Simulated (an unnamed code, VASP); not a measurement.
# NaAg in VASP and in the unnamed code

```xyz
2
Lattice="0.0000 2.8823 2.8823 2.8823 0.0000 2.8823 2.8823 2.8823 0.0000" Properties=species:S:1:pos:R:3 pbc="T T T"
Na    0.0000    0.0000    0.0000
Ag    2.8823    2.8823    2.8823
```

Alike in both runs: functional LDA; k mesh 12 × 12 × 12; occupations fermi-dirac, width 0.05 eV; no spin polarisation.

The unnamed code relaxed the structure, and its values are those at the end. VASP's run is a single point on that final structure, the one shown.

|  | VASP | unnamed code |
| --- | --- | --- |
| version | VASP 6.6.1 | unnamed code |
| potentials or method | VASP PAW LDA potentials, release 64 (Na_pv, Ag) | PAW with the unnamed code's default frozen-core files, scalar-relativistic |
| plane-wave cutoff (eV) | 500 | 420 |
| valence electrons in the cell | 18 | 28 |

|  | VASP | unnamed code | unnamed code less VASP |
| --- | --- | --- | --- |
| pressure (GPa) | 0.0 | 0.0 | -0.01 |

LDA's correlation is that of Perdew and Zunger in VASP and of Perdew and Wang (1992) in the unnamed code. VASP's potentials hold 18 valence electrons a cell and the unnamed code's 28, so a difference there can come from the potentials and not from the codes.

Run times:

- unnamed code: 26 s of wall time on 1 thread of an Arm Neoverse N1, started by `dft run input.yaml --threads 1 --pin off --max-ram 2048MiB --backend cpu --events-out ev --progress --plain --runs-dir out`.

Each time is that of a single run on a host shared with other jobs, which can slow it. The unnamed code's time covers its whole relaxation, of 5 steps. The unnamed code was a development build.
